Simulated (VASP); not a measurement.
Write the native input for VASP 6.6.1 that does the following.

| Item | Value |
| --- | --- |
| Task | single point |
| Functional | PBE |
| Dispersion | D3(BJ) |
| Potentials or basis | VASP PAW PBE potentials, release 64 (As) |
| Cutoff | 400 eV |
| k mesh | 6 × 6 × 1 |
| Occupations | gaussian, width 0.1 eV |
| Spin | no spin polarisation |
| Dipole correction | yes |
| Further INCAR settings | ALGO = Normal; EDIFF = 1e-06; NBANDS = 18; NELMDL = -8 |

The structure of As lies in POSCAR:

```
As
1.0
    3.7594990000      0.0000000000      0.0000000000
   -1.8797490000      3.2558220000      0.0000000000
    0.0000000000      0.0000000000     20.0000000000
As
4
Direct
    0.6666666700      0.3333333300      0.4190000000
    0.3333333300      0.6666666700      0.3553428600
    0.3333333300      0.6666666700      0.5810000000
    0.6666666700      0.3333333300      0.6446571400
```

The input as run:

INCAR

```
PREC = Accurate
ENCUT = 400
EDIFF = 1E-6
ISMEAR = 0
SIGMA = 0.1
LREAL = F
LASPH = T
NELM = 120
ALGO = Normal
ISIF = 2
LWAVE = F
LCHARG = F
LDIPOL = T
IDIPOL = 3
DIPOL = 0.5 0.5 0.500
GGA = PE
IVDW = 12
NBANDS = 18
GGA_COMPAT = F
NELMDL = -8
```

KPOINTS

```
Automatic mesh
0
Gamma
  6 6 1
```

Potentials or basis: VASP PAW PBE potentials, release 64 (As).

The run is started by

```sh
$ cat potpaw_PBE.64/As/POTCAR > POTCAR
$ mpirun -np 1 vasp_std > vasp.out
```

It gave:

The largest force is 0.933 eV/Å and the dispersion energy per atom is -0.251 eV.

It took 63 s on 1 thread of Intel Xeon 8481C, on a shared host, peak memory 0.29 GiB.
